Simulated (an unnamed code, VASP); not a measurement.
# NaTe2: VASP beside the unnamed code

```xyz
3
Lattice="4.4990 0.0000 0.0000 0.0000 4.4990 0.0000 0.0000 0.0000 4.9805" Properties=species:S:1:pos:R:3 pbc="T T T"
Na    2.2495    2.2495    0.0000
Te    2.2495    0.0000    2.4903
Te    0.0000    2.2495    2.4903
```

Alike in both runs: task single point; functional PBE; k mesh 4 × 4 × 4; occupations gaussian, width 0.1 eV; no spin polarisation.

|  | VASP | unnamed code |
| --- | --- | --- |
| version | VASP 6.6.1 | unnamed code |
| potentials or method | VASP PAW PBE potentials, release 64 (Na_pv, Te) | scalar-relativistic, plane waves, PAW |
| plane-wave cutoff (eV) | 520 | 420 |
| valence electrons in the cell | 19 | 41 |

The unnamed code gave:

| Quantity | Value |
| --- | --- |
| gap on the k mesh at the Fermi level (eV) | none |
| pressure (GPa) | 0.1 |
| traceless stress, the component that is largest in VASP (GPa) | 0.18 |

Q: What did VASP give for the same quantities?

A: gap on the k mesh at the Fermi level (eV): none; pressure (GPa): 0.1; traceless stress, the component that is largest in VASP (GPa): 0.19.

A gap of «none» marks a metal or a gap that the smearing closes. VASP's potentials hold 19 valence electrons a cell and the unnamed code's 41, so a difference there can come from the potentials and not from the codes.

Neither program's run includes spin-orbit coupling.

Run times:

- unnamed code: 2.5 s of wall time on 1 thread of an Arm Neoverse V2, started by `dft run input.yaml --threads 1 --pin off --max-ram 3072MiB --backend cpu --events-out ev --progress --plain --runs-dir out`.

Each time is that of a single run on a shared host, so it is rough. A time includes anything else that the run computed. The unnamed code was a development build.
